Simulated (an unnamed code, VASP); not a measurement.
**C in VASP and in the unnamed code**

```
C
1.0
     2.46474    0.00000    0.00000
    -1.23237    2.13453    0.00000
     0.05351    0.00000    3.56743
C
2
Direct
  0.33333 0.66667 0.00000
  0.66667 0.33333 0.00000
```

Change from the starting cell: shear of c along a, cell held, atoms relaxed: +1.5 %.

Alike in both runs: functional PBE; dispersion D3(BJ); k mesh 24 × 24 × 14; occupations gaussian, width 0.1 eV; no spin polarisation.

The unnamed code relaxed the structure, and its values are those at the end. VASP's run is a single point on that final structure, the one shown.

```csv
,VASP,unnamed code
version,VASP 6.6.1,unnamed code
potentials or method,"VASP PAW PBE potentials, release 64 (C)","scalar-relativistic, plane waves, PAW"
plane-wave cutoff (eV),520,420
valence electrons in the cell,8,8
```

```csv
,VASP,unnamed code,unnamed code less VASP
gap on the k mesh at the Fermi level (eV),none,none,-
pressure (GPa),0.4,0.0,-0.42
```

A gap of «none» marks a metal or a gap that the smearing closes. The unnamed code's warnings: stress scf threshold loose.

Run times:

|  | VASP | unnamed code |
| --- | --- | --- |
| wall time | not given | 22 s |
| run on | 1 core | 1 thread |
| processor | virtual AMD Turin | Intel Xeon 6975P-C (Granite Rapids) |
| launch command | `mpirun -np 1 vasp_std > vasp.out` | `dft run input.yaml --threads 1 --pin off --max-ram 2560MiB --backend cpu --events-out ev --progress --plain --runs-dir out` |

Each time is that of a single run on a shared host, so it is rough. The unnamed code's time covers its whole relaxation, of 2 steps. The unnamed code was a development build.
